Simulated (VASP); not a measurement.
# MnB6 (Cmmm) in VASP: vibrations by perturbation theory with PBE

Aim: the vibrations by perturbation theory of MnB6 with PBE.

All numbers are computed with VASP 6.6.1; they aren't measurements. Logs are shortened: lines on timing, memory, paths and dates and some standing lists are left out, and cuts for length are marked.

## (1) The cell of the first run

It takes space group Cmmm (No. 65, orthorhombic). Conventional cell: a = 5.082 Å, b = 5.846 Å, c = 3.620 Å, α = 90.00°, β = 90.00°, γ = 90.00°. Mn (site symmetry mmm) has 12 B at 2.07 to 2.14 Å within 2.7 Å. Within 2.3 Å of B (site symmetry 2) lie 4 B at 1.73 to 1.84 Å and 2 Mn at 2.14 Å. Within 2.3 Å of B (site symmetry 2mm) lie 5 B at 1.73 to 2.02 Å and 2 Mn at 2.07 Å.

## (2) Vibrations by perturbation theory, PBE

INCAR reads:

```
SYSTEM = MnB6
PREC = Accurate
ENCUT = 520
EDIFF = 1E-8
ISMEAR = 0
SIGMA = 0.1
LREAL = .FALSE.
LASPH = .TRUE.
NELM = 60
ALGO = Normal
ISIF = 2
LWAVE = .FALSE.
LCHARG = .FALSE.
GGA = PE
IBRION = 8
NSW = 1
KPAR = 4
```

KPOINTS reads:

```
regular mesh
0
G
  8 8 8
  0 0 0
```

POSCAR reads:

```
MnB6
1.0
    2.5411771374     -2.9228505010      0.0000000000
    2.5411771374      2.9228505010      0.0000000000
    0.0000000000      0.0000000000      3.6201520756
Mn B
1 6
Direct
    0.0000000000      0.0000000000      0.0000000000
    0.5000000000      0.0000000000      0.2538647054
    0.0000000000      0.5000000000      0.7461352946
    0.5000000000      0.0000000000      0.7461352946
    0.0000000000      0.5000000000      0.2538647054
    0.8015395807      0.8015395807      0.5000000000
    0.1984604193      0.1984604193      0.5000000000
```

Potentials or basis: VASP PAW PBE potentials, release 64 (Mn_pv, B).

The run is started by

```bash
$ cat potpaw_PBE.64/Mn_pv/POTCAR potpaw_PBE.64/B/POTCAR > POTCAR
$ mpirun -np 4 vasp_std > vasp.out
```

OUTCAR:

```text
SYSTEM = MnB6
   PREC = Accurate
   ENCUT = 520
   EDIFF = 1E-8
   ISMEAR = 0
   LREAL = .FALSE.
   LASPH = .TRUE.
   NELM = 60
   ISIF = 2
   GGA = PE
   IBRION = 8
   NSW = 1

 ion  position               nearest neighbor table
   1  0.000  0.000  0.000-   6 2.07   7 2.07   6 2.07   7 2.07   2 2.14   3 2.14   4 2.14   5 2.14
                             3 2.14   5 2.14   2 2.14   4 2.14
   2  0.500  0.000  0.254-   6 1.73   7 1.73   4 1.78   4 1.84   1 2.14   1 2.14
   3  0.000  0.500  0.746-   6 1.73   7 1.73   5 1.78   5 1.84   1 2.14   1 2.14
   4  0.500  0.000  0.746-   6 1.73   7 1.73   2 1.78   2 1.84   1 2.14   1 2.14
   5  0.000  0.500  0.254-   6 1.73   7 1.73   3 1.78   3 1.84   1 2.14   1 2.14
   6  0.802  0.802  0.500-   2 1.73   3 1.73   4 1.73   5 1.73   7 2.02   1 2.07   1 2.07
   7  0.198  0.198  0.500-   2 1.73   3 1.73   4 1.73   5 1.73   6 2.02   1 2.07   1 2.07

  LATTYP: Found a base centered orthorhombic cell.
 ALAT       =     5.0823542748
 B/A-ratio  =     1.1501954972
 C/A-ratio  =     0.7122982539

  Lattice vectors:

 A1 = (   2.5411771374,  -2.9228505010,   0.0000000000)
 A2 = (   2.5411771374,   2.9228505010,   0.0000000000)
 A3 = (   0.0000000000,   0.0000000000,   3.6201520756)

Analysis of symmetry for initial positions (statically):
=====================================================================
 Subroutine PRICEL returns:
 Original cell was already a primitive cell.

 Routine SETGRP: Setting up the symmetry group for a
 base centered orthorhombic supercell.

 Subroutine GETGRP returns: Found  8 space group operations
 (whereof  8 operations were pure point group operations)
 out of a pool of  8 trial point group operations.

The static configuration has the point symmetry D_2h.

Analysis of symmetry for dynamics (positions and initial velocities):
[... 740 lines left out ...]
  FREE ENERGIE OF THE ION-ELECTRON SYSTEM (eV)
  ---------------------------------------------------
  free  energy   TOTEN  =       -49.3879654378 eV

  energy  without entropy=      -49.3818086501  energy(sigma->0) =      -49.38488704

[... ionic steps 2 to 18 ...]

--------------------------------------- Ionic step       19  -------------------------------------------

------------------------ aborting loop because EDIFF is reached ----------------------------------------

--------------------------------------- Ionic step       20  -------------------------------------------

------------------------ aborting loop because EDIFF is reached ----------------------------------------

--------------------------------------- Ionic step       21  -------------------------------------------

 Free energy of the ion-electron system (eV)
  ---------------------------------------------------
  ---------------------------------------------------
  free energy    TOTEN  =        -0.04858997 eV

  energy without entropy =       -0.04858997

------------------------ aborting loop because EDIFF is reached ----------------------------------------

 INTERNAL STRAIN TENSOR  FOR ION    6  DIRECTION 3   (eV/Angst):
 -----------------------------------------------------------------------------
     0.01650  0.00000  8.50199
     0.00000  0.00046  0.00000
     8.41494  0.00000 -0.00523

 INTERNAL STRAIN TENSOR FOR ION    7 for displacements in x,y,z  (eV/Angst):
          X           Y           Z          XY          YZ          ZX
  --------------------------------------------------------------------------------
  x    -8.34417     2.49510    -2.89629     0.00000     0.00000     0.00000
  y     0.00000     0.00000    -0.00000     3.31062     0.00000     0.00000
  z     0.00000     0.00000     0.00000     0.00000     0.00000    -8.50199

 SECOND DERIVATIVES (NOT SYMMETRIZED)
 ------------------------------------
               1X          1Y          1Z          2X          2Y          2Z          3X          3Y          3Z          4X          4Y          4Z          5X          5Y          5Z          6X          6Y          6Z          7X          7Y          7Z
  1X   -15.449178    0.000000    0.000000    2.263701   -1.771906    0.000000    2.263701    1.771906    0.000000    2.263701   -1.771906    0.000000    2.263701    1.771906    0.000000    3.197187    0.000000    0.000000    3.197187    0.000000    0.000000
  1Y     0.000000  -15.028503    0.000000   -1.082779    3.084162    0.000000    1.082779    3.084162    0.000000   -1.082779    3.084162    0.000000    1.082779    3.084162    0.000000    0.000000    1.345928    0.000000    0.000000    1.345928    0.000000
  1Z     0.000000    0.000000  -35.074599    0.000000   -0.000000    3.672862    0.000000    0.000000    3.672862    0.000000    0.000000    3.672862    0.000000    0.000000    3.672862    0.000000    0.000000   10.191575    0.000000    0.000000   10.191575
  2X     2.256439   -1.081390    0.000000   -5.028766    5.809339    0.000000    2.129597   -0.382687    0.000000   -0.131555   -1.095767    0.000000   -1.416410    0.643724    0.000000    1.095348   -1.946610    0.585071    1.095348   -1.946610   -0.585071
  2Y    -1.768188    3.105531    0.000000    5.806758  -20.434523    0.000000    0.379728   -0.054598    0.000000   -1.095999    1.348577    0.000000   -0.645378    2.224807    0.000000   -1.338460    6.905103   -2.819871   -1.338460    6.905103    2.819871
  2Z     0.000000    0.000000    3.687864    0.000000    0.000000  -20.334831    0.000000    0.000000    2.077021    0.000000    0.000000   10.329428    0.000000    0.000000   -1.816103    0.732624   -2.246855    3.028311   -0.732624    2.246855    3.028311
  3X     2.256439    1.081390    0.000000    2.129597    0.382687    0.000000   -5.028766   -5.809339    0.000000   -1.416410   -0.643724    0.000000   -0.131555    1.095767    0.000000    1.095348    1.946610   -0.585071    1.095348    1.946610    0.585071
  3Y     1.768188    3.105531    0.000000   -0.379728   -0.054598    0.000000   -5.806758  -20.434523    0.000000    0.645378    2.224807    0.000000    1.095999    1.348577    0.000000    1.338460    6.905103   -2.819871    1.338460    6.905103    2.819871
  3Z     0.000000    0.000000    3.687864    0.000000    0.000000    2.077021    0.000000    0.000000  -20.334831    0.000000    0.000000   -1.816103    0.000000    0.000000   10.329428   -0.732624   -2.246855    3.028311    0.732624    2.246855    3.028311
  4X     2.256439   -1.081390    0.000000   -0.131555   -1.095767    0.000000   -1.416410    0.643724    0.000000   -5.028766    5.809339    0.000000    2.129597   -0.382687    0.000000    1.095348   -1.946610   -0.585071    1.095348   -1.946610    0.585071
  4Y    -1.768188    3.105531    0.000000   -1.095999    1.348577    0.000000   -0.645378    2.224807    0.000000    5.806758  -20.434523    0.000000    0.379728   -0.054598    0.000000   -1.338460    6.905103    2.819871   -1.338460    6.905103   -2.819871
  4Z     0.000000    0.000000    3.687864    0.000000    0.000000   10.329428    0.000000    0.000000   -1.816103    0.000000    0.000000  -20.334831    0.000000    0.000000    2.077021   -0.732624    2.246855    3.028311    0.732624   -2.246855    3.028311
  5X     2.256439    1.081390    0.000000   -1.416410   -0.643724    0.000000   -0.131555    1.095767    0.000000    2.129597    0.382687    0.000000   -5.028766   -5.809339    0.000000    1.095348    1.946610    0.585071    1.095348    1.946610   -0.585071
  5Y     1.768188    3.105531    0.000000    0.645378    2.224807    0.000000    1.095999    1.348577    0.000000   -0.379728   -0.054598    0.000000   -5.806758  -20.434523    0.000000    1.338460    6.905103    2.819871    1.338460    6.905103   -2.819871
  5Z     0.000000    0.000000    3.687864    0.000000    0.000000   -1.816103    0.000000    0.000000   10.329428    0.000000    0.000000    2.077021    0.000000    0.000000  -20.334831    0.732624    2.246855    3.028311   -0.732624   -2.246855    3.028311
  6X     3.197943    0.000000    0.000000    1.094212   -1.338671    0.732099    1.094212    1.338671   -0.732099    1.094212   -1.338671   -0.732099    1.094212    1.338671    0.732099   -8.851137    0.000000    0.000000    1.276345    0.000000    0.000000
  6Y    -0.000000    1.365600    0.000000   -1.948011    6.905692   -2.245464    1.948011    6.905692   -2.245464   -1.948011    6.905692    2.245464    1.948011    6.905692    2.245464    0.000000  -30.733758    0.000000    0.000000    1.745388    0.000000
  6Z     0.000000    0.000000   10.202279    0.584855   -2.820259    3.029302   -0.584855   -2.820259    3.029302   -0.584855    2.820259    3.029302    0.584855    2.820259    3.029302    0.000000    0.000000  -23.257543    0.000000    0.000000    0.938055
  7X     3.197943    0.000000    0.000000    1.094212   -1.338671   -0.732099    1.094212    1.338671    0.732099    1.094212   -1.338671    0.732099    1.094212    1.338671   -0.732099    1.276345    0.000000    0.000000   -8.851137    0.000000    0.000000
  7Y    -0.000000    1.365600    0.000000   -1.948011    6.905692    2.245464    1.948011    6.905692    2.245464   -1.948011    6.905692   -2.245464    1.948011    6.905692   -2.245464    0.000000    1.745388    0.000000    0.000000  -30.733758    0.000000
  7Z     0.000000    0.000000   10.202279   -0.584855    2.820259    3.029302    0.584855    2.820259    3.029302    0.584855   -2.820259    3.029302   -0.584855   -2.820259    3.029302    0.000000    0.000000    0.938055    0.000000    0.000000  -23.257543

 Eigenvectors and eigenvalues of the dynamical matrix
 ----------------------------------------------------

   1 f  =   31.833695 THz   200.017003 2PiTHz 1061.857760 cm-1   131.653524 meV
             X         Y         Z           dx          dy          dz
      0.000000  0.000000  0.000000    -0.000000    0.026782   -0.000000
      1.270589 -1.461425  0.919029     0.093474   -0.293453    0.000000
      1.270589  1.461425  2.701123    -0.093474   -0.293453   -0.000000
      1.270589 -1.461425  2.701123     0.093474   -0.293453   -0.000000
      1.270589  1.461425  0.919029    -0.093474   -0.293453    0.000000
      4.073708  0.000000  1.810076     0.000000    0.556720   -0.000000
      1.008646  0.000000  1.810076     0.000000    0.556720    0.000000
[... 191 lines left out ...]
  21 f/i=    6.060745 THz    38.080784 2PiTHz  202.164695 cm-1    25.065216 meV
             X         Y         Z           dx          dy          dz
      0.000000  0.000000  0.000000    -0.000000    0.000000   -0.000000
      1.270589 -1.461425  0.919029    -0.468117   -0.175688   -0.000000
      1.270589  1.461425  2.701123    -0.468117    0.175688   -0.000000
      1.270589 -1.461425  2.701123     0.468117    0.175688   -0.000000
      1.270589  1.461425  0.919029     0.468117   -0.175688   -0.000000
      4.073708  0.000000  1.810076    -0.000000    0.000000   -0.000000
      1.008646  0.000000  1.810076    -0.000000    0.000000   -0.000000

--------------------------------------------------------------------------------------------------------

 ELASTIC MODULI CONTR FROM IONIC RELAXATION (kBar)
 Direction    XX          YY          ZZ          XY          YZ          ZX
 --------------------------------------------------------------------------------
 XX        -411.2133    129.3761   -129.8423     -0.0000     -0.0000      0.0000
 YY         129.3761    -66.8203    -11.6391     -0.0000      0.0000     -0.0000
 ZZ        -129.8423    -11.6391   -146.4979     -0.0000     -0.0000     -0.0000
 XY          -0.0000     -0.0000     -0.0000    -21.0802     -0.0000     -0.0000
 YZ          -0.0000      0.0000     -0.0000     -0.0000   -227.3417      0.0000
 ZX           0.0000     -0.0000     -0.0000     -0.0000      0.0000   -219.0053
 --------------------------------------------------------------------------------
```

Run time: 14 min. Hardware: 4 MPI ranks of Oxide Virtual Turin-like, shared host; peak memory 0.6 GiB.

Results:

* Highest phonon frequency at Γ: 1062 cm⁻¹
* Most unstable mode: 202i cm⁻¹

Phonon frequencies in cm⁻¹ (negative: imaginary):
| q point | frequencies |
| --- | --- |
| (0.000, 0.000, 0.000) | -202 -1 0 0 309 343 392 402 447 500 508 535 654 752 755 772 833 915 935 959 1062 |

Caveat: some modes are imaginary; the run has no spin polarisation.
